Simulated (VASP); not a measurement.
# HoO (P-6m2) in VASP: single point with PBEsol+U

Aim: the single point of HoO with PBEsol+U.

Program: VASP 6.6.1. These are calculated values, not measurements. Logs are shortened: lines on timing, memory, paths and dates and some standing lists are left out, and cuts for length are marked.

### Step 1. The cell of the first run

It takes space group P-6m2 (No. 187, hexagonal). The conventional cell has a = 3.064 Å, b = 3.064 Å, c = 2.990 Å, α = 90.00°, β = 90.00°, γ = 120.00°. Ho (site symmetry -6m2) has 6 O at 2.32 Å and 8 Ho at 2.99 to 3.06 Å within 3.1 Å. Within 3.1 Å of O (site symmetry -6m2) lie 6 Ho at 2.32 Å and 8 O at 2.99 to 3.06 Å.

### Step 2. Single point, PBEsol+U, collinear spin, antiferromagnetic start

File INCAR:

```
SYSTEM = HoO
PREC     = Accurate       ! precision mode
ENCUT    = 600            ! plane-wave cutoff, eV
EDIFF    = 1E-6           ! SCF threshold, eV
ISMEAR   = 0              ! smearing method
SIGMA    = 0.05           ! smearing width, eV
LREAL    = .FALSE.        ! projectors in reciprocal space
LASPH    = .TRUE.         ! aspherical terms in the spheres
NELM     = 200            ! most SCF steps
ALGO     = Normal         ! electronic algorithm
ISIF     = 2              ! what is computed and relaxed
LWAVE    = .FALSE.        ! write WAVECAR
LCHARG   = .FALSE.        ! write CHGCAR
ISPIN    = 2              ! spin polarisation
MAGMOM   = 4 -4 0 0       ! initial moments
LORBIT   = 11             ! projections on sites
LMAXMIX  = 6              ! l up to which the mixer works
LDAU     = .TRUE.         ! DFT+U
LDAUTYPE = 2            
LDAUL    = 3 -1           ! shell
LDAUU    = 7 0            ! U, eV
LDAUJ    = 0 0          
LDAUPRINT= 1            
GGA      = PS             ! functional
NBANDS   = 39             ! bands
GGA_COMPAT= .FALSE.
```

File KPOINTS:

```
Automatic mesh
0
G
  7 7 3
  0 0 0
```

File POSCAR:

```
HoO
1.0
    3.0640300800      0.0000000000      0.0000000000
   -1.5320150400      2.6535278900      0.0000000000
    0.0000000000      0.0000000000      5.9806831000
Ho O
2 2
Direct
    0.0000000000      0.0000000000      0.0000000000
    0.0000000000      0.0000000000      0.5000000000
    0.6666666667      0.3333333333      0.2500000000
    0.6666666667      0.3333333333      0.7500000000
```

Potentials or basis: VASP PAW PBE potentials, release 64 (Ho, O).

Run with:

```
cat potpaw_PBE.64/Ho/POTCAR potpaw_PBE.64/O/POTCAR > POTCAR
mpirun -np 1 vasp_std > vasp.out
```

OUTCAR:

```text
SYSTEM = HoO
   PREC = Accurate
   ENCUT = 600
   EDIFF = 1E-6
   ISMEAR = 0
   LREAL = .FALSE.
   LASPH = .TRUE.
   NELM = 200
   ISIF = 2
   ISPIN = 2
   LORBIT = 11
   GGA = PS

 ion  position               nearest neighbor table
   1  0.000  0.000  0.000-   3 2.32   4 2.32   3 2.32   4 2.32   3 2.32   4 2.32   2 2.99   2 2.99

   2  0.000  0.000  0.500-   3 2.32   4 2.32   3 2.32   4 2.32   3 2.32   4 2.32   1 2.99   1 2.99

   3  0.667  0.333  0.250-   1 2.32   2 2.32   1 2.32   2 2.32   1 2.32   2 2.32
   4  0.667  0.333  0.750-   1 2.32   2 2.32   1 2.32   2 2.32   1 2.32   2 2.32

  LATTYP: Found a hexagonal cell.
 ALAT       =     3.0640300800
 C/A-ratio  =     1.9519009095

  Lattice vectors:

 A1 = (   3.0640300800,   0.0000000000,   0.0000000000)
 A2 = (  -1.5320150400,   2.6535278900,   0.0000000000)
 A3 = (   0.0000000000,   0.0000000000,   5.9806831000)

Analysis of symmetry for initial positions (statically):
=====================================================================
 Subroutine PRICEL returns following result:

  LATTYP: Found a hexagonal cell.
 ALAT       =     3.0640300800
 C/A-ratio  =     0.9759504548
[... 12 lines left out ...]
 Subroutine GETGRP returns: Found 12 space group operations
 (whereof 12 operations were pure point group operations)
 out of a pool of 24 trial point group operations.

The static configuration has the point symmetry D_3h.

Analysis of symmetry for dynamics (positions and initial velocities):
=====================================================================
 Subroutine PRICEL returns following result:

  LATTYP: Found a hexagonal cell.
 ALAT       =     3.0640300800
 C/A-ratio  =     0.9759504548
[... 12 lines left out ...]
 Subroutine GETGRP returns: Found 12 space group operations
 (whereof 12 operations were pure point group operations)
 out of a pool of 24 trial point group operations.

The dynamic configuration has the point symmetry D_3h.

Analysis of structural, dynamic, and magnetic symmetry:
=====================================================================
 Subroutine PRICEL returns following result:

  LATTYP: Found a hexagonal cell.
 ALAT       =     3.0640300800
 C/A-ratio  =     0.9759504548
[... 12 lines left out ...]
 Subroutine GETGRP returns: Found 12 space group operations
 (whereof 12 operations were pure point group operations)
 out of a pool of 24 trial point group operations.

The overall configuration has the point symmetry D_3h.

 Subroutine INISYM returns: Found 12 space group operations
 (whereof 12 operations are pure point group operations),
 and found     2 'primitive' translations

----------------------------------------------------------------------------------------

                                     Primitive cell

  volume of cell :      24.3129

  direct lattice vectors                    reciprocal lattice vectors
     3.064030080  0.000000000  0.000000000     0.326367553  0.188428394  0.000000000
    -1.532015040  2.653527890  0.000000000     0.000000000  0.376856789  0.000000000
     0.000000000  0.000000000  2.990341550     0.000000000  0.000000000  0.334409961

  length of vectors
     3.064030080  3.064030082  2.990341550     0.376856789  0.376856789  0.334409961

[... 152 lines left out ...]
  o =  0.9978  v =  1.0000  0.0000  0.0000 -0.0000  0.0000  0.0000 -0.0000  0.0000  0.0000  0.0000  0.0000  0.0000  0.0000  0.0000      0.0000  0.0000  0.0000  0.0000  0.0000  0.0000  0.0000  0.0000  0.0000  0.0000  0.0000  0.0000  0.0000  0.0000
  o =  1.0005  v =  0.0000  0.0778  0.0000 -0.0000  0.0000 -0.9970 -0.0000  0.0000  0.0000  0.0000  0.0000  0.0000  0.0000  0.0000      0.0000  0.0000  0.0000  0.0000  0.0000  0.0000  0.0000  0.0000  0.0000  0.0000  0.0000  0.0000  0.0000  0.0000
  o =  1.0005  v = -0.0000  0.9970  0.0000  0.0000  0.0000  0.0778  0.0000  0.0000  0.0000  0.0000  0.0000  0.0000  0.0000  0.0000      0.0000  0.0000  0.0000  0.0000  0.0000  0.0000  0.0000  0.0000  0.0000  0.0000  0.0000  0.0000  0.0000  0.0000

atom =   2  type =  1  l = 3

 onsite density matrix

spin component  1

  0.0178  0.0000  0.0000  0.0000  0.0000  0.0000  0.0000
  0.0000  0.0122 -0.0000  0.0000 -0.0000 -0.0000 -0.0000
  0.0000 -0.0000  0.9929 -0.0000  0.0000  0.0000 -0.0000
  0.0000  0.0000 -0.0000  0.0111 -0.0000  0.0000 -0.0000
  0.0000 -0.0000  0.0000 -0.0000  0.9929  0.0000  0.0000
  0.0000 -0.0000  0.0000  0.0000  0.0000  0.0122 -0.0000
  0.0000 -0.0000 -0.0000 -0.0000  0.0000 -0.0000  0.9905

spin component  2

  0.9978 -0.0000  0.0000 -0.0000 -0.0000 -0.0000  0.0000
 -0.0000  1.0005  0.0000  0.0000  0.0000  0.0000  0.0000
  0.0000  0.0000  0.9964  0.0000 -0.0000  0.0000  0.0000
 -0.0000  0.0000  0.0000  0.9956  0.0000  0.0000  0.0000
 -0.0000  0.0000 -0.0000  0.0000  0.9964  0.0000  0.0000
 -0.0000  0.0000  0.0000  0.0000  0.0000  1.0005  0.0000
  0.0000  0.0000  0.0000  0.0000  0.0000  0.0000  0.9940

 occupancies and eigenvectors

  o =  0.0111  v = -0.0000 -0.0000  0.0000  1.0000 -0.0000 -0.0000 -0.0000  0.0000  0.0000  0.0000  0.0000  0.0000  0.0000  0.0000      0.0000  0.0000  0.0000  0.0000  0.0000  0.0000  0.0000  0.0000  0.0000  0.0000  0.0000  0.0000  0.0000  0.0000
  o =  0.0122  v = -0.0000  1.0000 -0.0000 -0.0000  0.0000 -0.0074  0.0000  0.0000  0.0000  0.0000  0.0000  0.0000  0.0000  0.0000      0.0000  0.0000  0.0000  0.0000  0.0000  0.0000  0.0000  0.0000  0.0000  0.0000  0.0000  0.0000  0.0000  0.0000
  o =  0.0122  v = -0.0000  0.0074 -0.0000  0.0000  0.0000  1.0000  0.0000  0.0000  0.0000  0.0000  0.0000  0.0000  0.0000  0.0000      0.0000  0.0000  0.0000  0.0000  0.0000  0.0000  0.0000  0.0000  0.0000  0.0000  0.0000  0.0000  0.0000  0.0000
  o =  0.0178  v = -1.0000 -0.0000  0.0000 -0.0000  0.0000 -0.0000  0.0000  0.0000  0.0000  0.0000  0.0000  0.0000  0.0000  0.0000      0.0000  0.0000  0.0000  0.0000  0.0000  0.0000  0.0000  0.0000  0.0000  0.0000  0.0000  0.0000  0.0000  0.0000
  o =  0.9905  v =  0.0000 -0.0000  0.0000  0.0000 -0.0000 -0.0000  1.0000  0.0000  0.0000  0.0000  0.0000  0.0000  0.0000  0.0000      0.0000  0.0000  0.0000  0.0000  0.0000  0.0000  0.0000  0.0000  0.0000  0.0000  0.0000  0.0000  0.0000  0.0000
  o =  0.9929  v =  0.0000 -0.0000 -0.0000  0.0000  1.0000  0.0000  0.0000  0.0000  0.0000  0.0000  0.0000  0.0000  0.0000  0.0000      0.0000  0.0000  0.0000  0.0000  0.0000  0.0000  0.0000  0.0000  0.0000  0.0000  0.0000  0.0000  0.0000  0.0000
  o =  0.9929  v = -0.0000  0.0000 -1.0000  0.0000 -0.0000 -0.0000  0.0000  0.0000  0.0000  0.0000  0.0000  0.0000  0.0000  0.0000      0.0000  0.0000  0.0000  0.0000  0.0000  0.0000  0.0000  0.0000  0.0000  0.0000  0.0000  0.0000  0.0000  0.0000
  o =  0.9940  v =  0.0000  0.0000  0.0000  0.0000  0.0000  0.0000  0.0000 -0.0000  0.0000 -0.0000 -0.0000 -0.0000 -0.0000  1.0000      0.0000  0.0000  0.0000  0.0000  0.0000  0.0000  0.0000  0.0000  0.0000  0.0000  0.0000  0.0000  0.0000  0.0000
  o =  0.9956  v =  0.0000  0.0000  0.0000  0.0000  0.0000  0.0000  0.0000 -0.0000 -0.0000  0.0000 -1.0000 -0.0000  0.0000 -0.0000      0.0000  0.0000  0.0000  0.0000  0.0000  0.0000  0.0000  0.0000  0.0000  0.0000  0.0000  0.0000  0.0000  0.0000
  o =  0.9964  v =  0.0000  0.0000  0.0000  0.0000  0.0000  0.0000  0.0000 -0.0000  0.0000 -0.0000  0.0000 -1.0000 -0.0000 -0.0000      0.0000  0.0000  0.0000  0.0000  0.0000  0.0000  0.0000  0.0000  0.0000  0.0000  0.0000  0.0000  0.0000  0.0000
  o =  0.9964  v =  0.0000  0.0000  0.0000  0.0000  0.0000  0.0000  0.0000 -0.0000 -0.0000  1.0000  0.0000 -0.0000 -0.0000  0.0000      0.0000  0.0000  0.0000  0.0000  0.0000  0.0000  0.0000  0.0000  0.0000  0.0000  0.0000  0.0000  0.0000  0.0000
  o =  0.9978  v =  0.0000  0.0000  0.0000  0.0000  0.0000  0.0000  0.0000  1.0000  0.0000  0.0000 -0.0000 -0.0000  0.0000  0.0000      0.0000  0.0000  0.0000  0.0000  0.0000  0.0000  0.0000  0.0000  0.0000  0.0000  0.0000  0.0000  0.0000  0.0000
  o =  1.0005  v =  0.0000  0.0000  0.0000  0.0000  0.0000  0.0000  0.0000 -0.0000  0.9669  0.0000  0.0000  0.0000  0.2551 -0.0000      0.0000  0.0000  0.0000  0.0000  0.0000  0.0000  0.0000  0.0000  0.0000  0.0000  0.0000  0.0000  0.0000  0.0000
  o =  1.0005  v =  0.0000  0.0000  0.0000  0.0000  0.0000  0.0000  0.0000  0.0000  0.2551  0.0000 -0.0000  0.0000 -0.9669 -0.0000      0.0000  0.0000  0.0000  0.0000  0.0000  0.0000  0.0000  0.0000  0.0000  0.0000  0.0000  0.0000  0.0000  0.0000

 number of electron      54.0000028 magnetization       0.0000000

 Free energy of the ion-electron system (eV)
  ---------------------------------------------------
  ext. energy  EPLUGINS =         0.00000000
  ---------------------------------------------------
  free energy    TOTEN  =       -31.89200620 eV

  energy without entropy =      -31.88634657  energy(sigma->0) =      -31.88917638

 E-fermi :   6.8840     XC(G=0): -13.1360

 val. band max:        6.8688702607   @ k =   0.1429   0.1429   0.0000
 cond. band min:       6.8994646169   @ k =   0.1429   0.0000   0.3333
 fundamental gap:      0.0305943563
 Fermi energy:         6.8839754997

 spin component 1

 k-point     1 :       0.0000    0.0000    0.0000
  band No.  band energies     occupation
      1     -43.1250      1.00000
      2     -41.2711      1.00000
      3     -19.3900      1.00000
      4     -17.2303      1.00000
      5     -17.2303      1.00000
      6     -16.5221      1.00000
[... 661 lines left out ...]
     38      12.7152      0.00000
     39      14.1888      0.00000
 Fermi energy:         6.8839754997

 spin component 2

 k-point     1 :       0.0000    0.0000    0.0000
  band No.  band energies     occupation
      1     -43.1250      1.00000
      2     -41.2711      1.00000
      3     -19.3900      1.00000
      4     -17.2303      1.00000
      5     -17.2303      1.00000
      6     -16.5221      1.00000
[... 661 lines left out ...]
     38      12.7152      0.00000
     39      14.1899      0.00000

------------------------ aborting loop because EDIFF is reached ----------------------------------------

  FORCE on cell =-STRESS in cart. coord.  units (eV):
  Direction    XX          YY          ZZ          XY          YZ          ZX
  --------------------------------------------------------------------------------------
  -------------------------------------------------------------------------------------
  Total        7.3051703      7.3051703      6.8281005      0.0000000      0.0000000     -0.0000000
  in kB      240.6985392    240.6985397    224.9795346      0.0000000      0.0000000     -0.0000000
  external PRESSURE =     235.4588711 kB  Pullay stress =       0.0000000 kB

 VOLUME and BASIS-vectors are now :
 -----------------------------------------------------------------------------
  energy-cutoff  :      600.00
  volume of cell :       48.63
      direct lattice vectors                 reciprocal lattice vectors
     3.064030080  0.000000000  0.000000000     0.326367553  0.188428394  0.000000000
    -1.532015040  2.653527890  0.000000000     0.000000000  0.376856789  0.000000000
     0.000000000  0.000000000  5.980683100     0.000000000  0.000000000  0.167204980

 POSITION                                       TOTAL-FORCE (eV/Angst)
 -----------------------------------------------------------------------------------
      0.00000      0.00000      0.00000         0.000000      0.000000      0.000000
      0.00000      0.00000      2.99034         0.000000      0.000000     -0.000000
      1.53202      0.88451      1.49517        -0.000000     -0.000000      0.000000
      1.53202      0.88451      4.48551        -0.000000     -0.000000      0.000000
 -----------------------------------------------------------------------------------
    total drift:                               -0.000000      0.000000      0.000000

  FREE ENERGIE OF THE ION-ELECTRON SYSTEM (eV)
  ---------------------------------------------------
  free  energy   TOTEN  =       -31.8920062020 eV

  energy  without entropy=      -31.8863465679  energy(sigma->0) =      -31.88917638

 total charge

# of ion       s       p       d       f       tot
--------------------------------------------------
    1        2.077   5.776   0.855  10.000  18.709
    2        2.077   5.776   0.855  10.000  18.709
    3        1.550   3.489   0.000   0.000   5.039
    4        1.550   3.489   0.000   0.000   5.039
--------------------------------------------------
tot          7.254  18.531   1.710  20.000  47.496

 magnetization (x)

# of ion       s       p       d       f       tot
--------------------------------------------------
    1        0.012  -0.008   0.205   3.950   4.159
    2       -0.012   0.008  -0.205  -3.950  -4.159
    3        0.000   0.000   0.000   0.000   0.000
    4        0.000   0.000   0.000   0.000   0.000
--------------------------------------------------
tot          0.000   0.000   0.000   0.000   0.000
```

Run time: 6.3 min. Hardware: 1 thread of Intel Xeon (Emerald Rapids), shared host; peak memory 0.24 GiB.

What came out:

```
Free energy                                           : -31.8920 eV
Pressure                                              : 23.5 GPa
Band gap on the k mesh                                : zero (filled and empty bands overlap)
Net moment                                            : 0.00 μB per cell
Site moments                                          : Ho +4.16, -4.16; O +0.00 μB
Valence electrons inside the program's atomic spheres : Ho 18.71; O 5.04
```

Eigenvalues of the final occupation matrices:
```csv
site,spin,trace,eigenvalues
site 1 f,1,6.98,0.99 1.00 1.00 1.00 1.00 1.00 1.00
site 1 f,2,3.03,0.01 0.01 0.01 0.02 0.99 0.99 0.99
site 2 f,1,3.03,0.01 0.01 0.01 0.02 0.99 0.99 0.99
site 2 f,2,6.98,0.99 1.00 1.00 1.00 1.00 1.00 1.00
```

Caveat: the magnetic or orbital state may not be the lowest; the cell stands under pressure; the PAW data sets were made with another functional, which shifts forces and pressure a little; spin-orbit coupling is left out, which moves the levels of the heavy elements. The state reached can hang on the start; a lower one may exist.

The gap in the log of VASP goes by the Fermi energy; the results here count the filled bands.